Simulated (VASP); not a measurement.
# BaPtPbSe3 (P-6m2) in VASP: further runs, part 2 of 2

VASP 6.6.1. The steps go on from the part before.

## Step 3: Single point, PBE

This run uses another cell than the first one, of 27.76 Å³/atom.

File INCAR:

```
  PREC = Accurate
  ENCUT = 500
  EDIFF = 1E-6
  ISMEAR = 0
  SIGMA = 0.15
  LREAL = False
  LASPH = True
  NELM = 120
  ALGO = Normal
  ISIF = 2
  LWAVE = False
  LCHARG = False
  GGA = PE
  NBANDS = 35
  GGA_COMPAT = False
```

File KPOINTS:

```
regular mesh
0
Gamma
  2 2 3
```

File POSCAR:

```
BaPtPbSe3
1.0
    6.9183537019      0.0000000000      0.0000000000
   -3.4591768510      5.9914700582      0.0000000000
    0.0000000000      0.0000000000      4.0188127843
Ba Pt Pb Se
1 1 1 3
Direct
    0.6666666667      0.3333333333      0.0000000000
    0.0000000000      0.0000000000      0.0000000000
    0.3333333333      0.6666666667      0.0000000000
    0.7005428226      0.8502714113      0.5000000000
    0.1497285887      0.8502714113      0.5000000000
    0.1497285887      0.2994571774      0.5000000000
```

Potentials or basis: VASP PAW PBE potentials, release 64 (Ba_sv, Pt, Pb_d, Se).

Run with:

```sh
$ cat potpaw_PBE.64/Ba_sv/POTCAR potpaw_PBE.64/Pt/POTCAR potpaw_PBE.64/Pb_d/POTCAR potpaw_PBE.64/Se/POTCAR > POTCAR
$ mpirun -np 1 vasp_std > vasp.out
```

OUTCAR:

```text
PREC = Accurate
   ENCUT = 500
   EDIFF = 1E-6
   ISMEAR = 0
   LREAL = False
   LASPH = True
   NELM = 120
   ISIF = 2
   GGA = PE

 ion  position               nearest neighbor table
   1  0.667  0.333  0.000-   3 3.99   3 3.99   2 3.99   2 3.99   2 3.99   3 3.99
   2  0.000  0.000  0.000-   4 2.69   4 2.69   6 2.69   6 2.69   5 2.69   5 2.69   1 3.99   1 3.99
                             1 3.99
   3  0.333  0.667  0.000-   5 2.98   5 2.98   4 2.98   4 2.98   6 2.98   6 2.98   1 3.99   1 3.99
                             1 3.99
   4  0.701  0.850  0.500-   2 2.69   2 2.69   3 2.98   3 2.98
   5  0.150  0.850  0.500-   2 2.69   2 2.69   3 2.98   3 2.98
   6  0.150  0.299  0.500-   2 2.69   2 2.69   3 2.98   3 2.98

  LATTYP: Found a hexagonal cell.
 ALAT       =     6.9183537019
 C/A-ratio  =     0.5808914891

  Lattice vectors:

 A1 = (   6.9183537019,   0.0000000000,   0.0000000000)
 A2 = (  -3.4591768510,   5.9914700582,   0.0000000000)
 A3 = (   0.0000000000,   0.0000000000,   4.0188127843)

Analysis of symmetry for initial positions (statically):
=====================================================================
 Subroutine PRICEL returns:
 Original cell was already a primitive cell.

 Routine SETGRP: Setting up the symmetry group for a
 hexagonal supercell.

 Subroutine GETGRP returns: Found 12 space group operations
 (whereof 12 operations were pure point group operations)
 out of a pool of 24 trial point group operations.

The static configuration has the point symmetry D_3h.

Analysis of symmetry for dynamics (positions and initial velocities):
=====================================================================
 Subroutine PRICEL returns:
 Original cell was already a primitive cell.

 Routine SETGRP: Setting up the symmetry group for a
 hexagonal supercell.

[... 109 lines left out ...]
   IMIX   =      4    mixing-type and parameters
     AMIX     =   0.40;   BMIX     =  1.00
     AMIX_MAG =   1.60;   BMIX_MAG =  1.00
  volume/ion in A,a.u.               =      27.76       187.36
  Fermi-wavevector in a.u.,A,eV,Ry     =   1.110533  2.098602 16.779828  1.233283
  Thomas-Fermi vector in A             =   2.247085
   LORBIT       =      0    0 simple, 1 ext, 2 COOP (PROOUT), +10 PAW based schemes
   GGA     = PE    functional components
   LHFCALC =     F    Hartree Fock is set to
   AEXX    =    0.0000 exact exchange contribution
   IVDW    =     0    specifies the selected vdW correction
   LEPSILON=     F    determine dielectric tensor
   LRPA    =     F    only Hartree local field effects (RPA)
 non-spin polarized calculation
 Gauss-broadening in eV      SIGMA  =   0.15
  energy-cutoff  :      500.00
  volume of cell :      166.58
 maximum number of plane-waves:      4263
   NGX = 25   NGY = 25   NGZ = 15

 number of electron      51.9999999 magnetization

 Free energy of the ion-electron system (eV)
  ---------------------------------------------------
  ext. energy  EPLUGINS =         0.00000000
  ---------------------------------------------------
  free energy    TOTEN  =       -24.39953011 eV

  energy without entropy =      -24.32937184  energy(sigma->0) =      -24.36445097

 E-fermi :   4.9890     XC(G=0):  -9.6049

 val. band max:        4.8316287759   @ k =   0.5000   0.0000   0.3333
 cond. band min:       5.0199912456   @ k =   0.0000   0.0000   0.3333
 fundamental gap:      0.1883624697
 Fermi energy:         4.9890226115

 k-point     1 :       0.0000    0.0000    0.0000
  band No.  band energies     occupation
      1     -24.2071      2.00000
      2     -12.0381      2.00000
      3     -12.0381      2.00000
      4     -12.0157      2.00000
      5     -11.9863      2.00000
      6     -11.9863      2.00000
[... 141 lines left out ...]
     34       8.4039      0.00000
     35       9.0115      0.00000

------------------------ aborting loop because EDIFF is reached ----------------------------------------

  FORCE on cell =-STRESS in cart. coord.  units (eV):
  Direction    XX          YY          ZZ          XY          YZ          ZX
  --------------------------------------------------------------------------------------
  -------------------------------------------------------------------------------------
  Total        0.0107149      0.0107149     -0.3845953     -0.0000000      0.0000000     -0.0000000
  in kB        0.1030537      0.1030537     -3.6989685     -0.0000000      0.0000000     -0.0000000
  external PRESSURE =      -1.1642871 kB  Pullay stress =       0.0000000 kB

 VOLUME and BASIS-vectors are now :
 -----------------------------------------------------------------------------
  energy-cutoff  :      500.00
  volume of cell :      166.58
      direct lattice vectors                 reciprocal lattice vectors
     6.918353702  0.000000000  0.000000000     0.144543058  0.083451973  0.000000000
    -3.459176851  5.991470058  0.000000000     0.000000000  0.166903947  0.000000000
     0.000000000  0.000000000  4.018812784     0.000000000  0.000000000  0.248829705

 POSITION                                       TOTAL-FORCE (eV/Angst)
 -----------------------------------------------------------------------------------
      3.45918      1.99716      0.00000        -0.000000      0.000000      0.000000
      0.00000      0.00000      0.00000        -0.000000      0.000000      0.000000
     -0.00000      3.99431      0.00000        -0.000000      0.000000      0.000000
      1.90536      5.09438      2.00941        -0.001608     -0.000928     -0.000000
     -1.90536      5.09438      2.00941         0.001608     -0.000928     -0.000000
     -0.00000      1.79419      2.00941        -0.000000      0.001857      0.000000
 -----------------------------------------------------------------------------------
    total drift:                                0.000001     -0.000000     -0.000000

  FREE ENERGIE OF THE ION-ELECTRON SYSTEM (eV)
  ---------------------------------------------------
  free  energy   TOTEN  =       -24.3995301061 eV

  energy  without entropy=      -24.3293718358  energy(sigma->0) =      -24.36445097
```

OSZICAR:

```text
N       E                     dE             d eps       ncg     rms          rms(c)
DAV:   1     0.438812511952E+03    0.43881E+03   -0.22250E+04   280   0.134E+03
DAV:   2     0.220796029743E+02   -0.41673E+03   -0.39672E+03   313   0.327E+02
DAV:   3    -0.227792818373E+02   -0.44859E+02   -0.43081E+02   392   0.115E+02
DAV:   4    -0.249960588767E+02   -0.22168E+01   -0.21887E+01   384   0.223E+01
DAV:   5    -0.250867505024E+02   -0.90692E-01   -0.90452E-01   424   0.422E+00    0.100E+01
DAV:   6    -0.247744287174E+02    0.31232E+00   -0.51505E+00   314   0.130E+01    0.844E+00
DAV:   7    -0.244079921420E+02    0.36644E+00   -0.14946E+00   336   0.750E+00    0.385E+00
DAV:   8    -0.244122486374E+02   -0.42565E-02   -0.31341E-01   335   0.217E+00    0.153E+00
DAV:   9    -0.243989023861E+02    0.13346E-01   -0.75537E-02   352   0.166E+00    0.262E-01
DAV:  10    -0.243993849506E+02   -0.48256E-03   -0.55870E-03   322   0.427E-01    0.753E-02
DAV:  11    -0.243995066458E+02   -0.12170E-03   -0.39916E-04   408   0.109E-01    0.265E-02
DAV:  12    -0.243995276195E+02   -0.20974E-04   -0.50470E-05   333   0.432E-02    0.101E-02
DAV:  13    -0.243995307268E+02   -0.31074E-05   -0.11491E-05   360   0.202E-02    0.509E-03
DAV:  14    -0.243995301061E+02    0.62071E-06   -0.18784E-06   237   0.104E-02
   1 F= -.24399530E+02 E0= -.24364451E+02  d E =-.701583E-01
```

It took 68 s on 1 thread of Intel Xeon 8259CL, shared host; peak memory 0.24 GiB.

Results:

- Free energy: -24.3995 eV
- Pressure: -0.1 GPa
- Band gap on the k mesh: zero (filled and empty bands touch)

Levels at points of the mesh, in eV from the Fermi level:
| k point | band 23 | band 24 | band 25 | band 26 | band 27 | band 28 | band 29 | band 30 |
| --- | --- | --- | --- | --- | --- | --- | --- | --- |
| (0.00, 0.00, 0.00) | -0.80 | -0.40 | -0.40 | -0.18 | 0.38 | 0.38 | 0.94 | 0.94 |
| (0.50, 0.00, 0.00) | -1.83 | -0.83 | -0.74 | -0.55 | 0.18 | 0.38 | 1.44 | 2.45 |

Caveat: the k points lie up to 0.52 Å⁻¹ apart; spin-orbit coupling is left out, which moves the levels of the heavy elements.

## Step 4: Single point, PBE

This run uses another cell than the first one, of 33.78 Å³/atom.

File INCAR:

```
ALGO = Normal
EDIFF = 1E-6
ENCUT = 500
GGA = PE
GGA_COMPAT = F
ISIF = 2
ISMEAR = 0
LASPH = T
LCHARG = F
LREAL = F
LWAVE = F
NBANDS = 35
NELM = 120
PREC = Accurate
SIGMA = 0.15
```

File KPOINTS:

```
k-points
0
Gamma
  3 3 2
```

File POSCAR:

```
BaPtPbSe3
1.0
    5.3539881565      0.0000000000      0.0000000000
   -2.6769940782      4.6366897551      0.0000000000
    0.0000000000      0.0000000000      8.1633623965
Ba Pt Pb Se
1 1 1 3
Direct
    0.6666666667      0.3333333333      0.0000000000
    0.3333333333      0.6666666667      0.5000000000
    0.3333333333      0.6666666667      0.0000000000
    0.0000000000      0.0000000000      0.5000000000
    0.6666666667      0.3333333333      0.3614833128
    0.6666666667      0.3333333333      0.6385166872
```

Run with:

```sh
$ cat potpaw_PBE.64/Ba_sv/POTCAR potpaw_PBE.64/Pt/POTCAR potpaw_PBE.64/Pb_d/POTCAR potpaw_PBE.64/Se/POTCAR > POTCAR
$ mpirun -np 1 vasp_std > vasp.out
```

Wall time 2 min (1 thread of Intel Xeon 8259CL, shared host); peak memory 0.29 GiB.

It converged, with:

| Quantity | Value |
| --- | --- |
| Free energy | -17.5230 eV |
| Pressure | 0.3 GPa |
| Largest force | 0.044 eV/Å |
| Band gap on the k mesh | zero (bands 26 and 27 overlap by 0.60 eV) |

Forces in eV/Å, atoms in the order of the input:
```
Ba   0.000  0.000  0.000
Pt   0.000  0.000  0.000
Pb   0.000  0.000  0.000
Se   0.000  0.000  0.000
Se   0.000  0.000  0.044
Se   0.000  0.000 -0.044
```

Stress tensor (GPa, compression positive):
```
0.17 0.00 0.00
0.00 0.17 0.00
0.00 0.00 0.61
```

Levels at points of the mesh, in eV from the Fermi level:
```csv
k point,band 24,band 25,band 26,band 27,band 28,band 29
"(0.00, 0.00, 0.00)",-0.75,-0.63,-0.63,-0.18,-0.11,-0.11
"(0.00, 0.00, 0.50)",-0.76,-0.57,-0.45,-0.45,-0.13,-0.13
```

Caveat: the k points lie up to 0.45 Å⁻¹ apart, too coarse for converged energies and pressures of a metal; spin-orbit coupling is left out, which moves the levels of the heavy elements.

## Step 5: The runs side by side

| cell | k mesh | gap on the mesh (eV) | pressure (GPa) | largest force (eV/Å) |
| --- | --- | --- | --- | --- |
| a = 6.877, b = 6.877, c = 4.040 Å, angles 90.0, 90.0, 120.0°, 6 atoms, atomic positions A | 2 × 2 × 3 | none | 0.0 | 0.08 |
| a = 6.918, b = 6.918, c = 4.019 Å, angles 90.0, 90.0, 120.0°, 6 atoms, atomic positions B | 2 × 2 × 3 | none | -0.1 | - |
| a = 5.354, b = 5.354, c = 8.163 Å, angles 90.0, 90.0, 120.0°, 6 atoms, atomic positions C | 3 × 3 × 2 | none | 0.3 | 0.04 |

Alike in all rows: task single point; level PBE; potentials or basis VASP PAW PBE potentials, release 64 (Ba_sv, Pt, Pb_d, Se); no spin polarisation; cutoff (eV) 500; smearing gaussian 0.15 eV.

Caveats: all runs use coarse meshes; spin-orbit coupling is left out, which moves the levels of the heavy elements.

Absolute energies hang on the potentials; compare differences alone.

The gap in the log of VASP goes by the Fermi energy; the results here count the filled bands.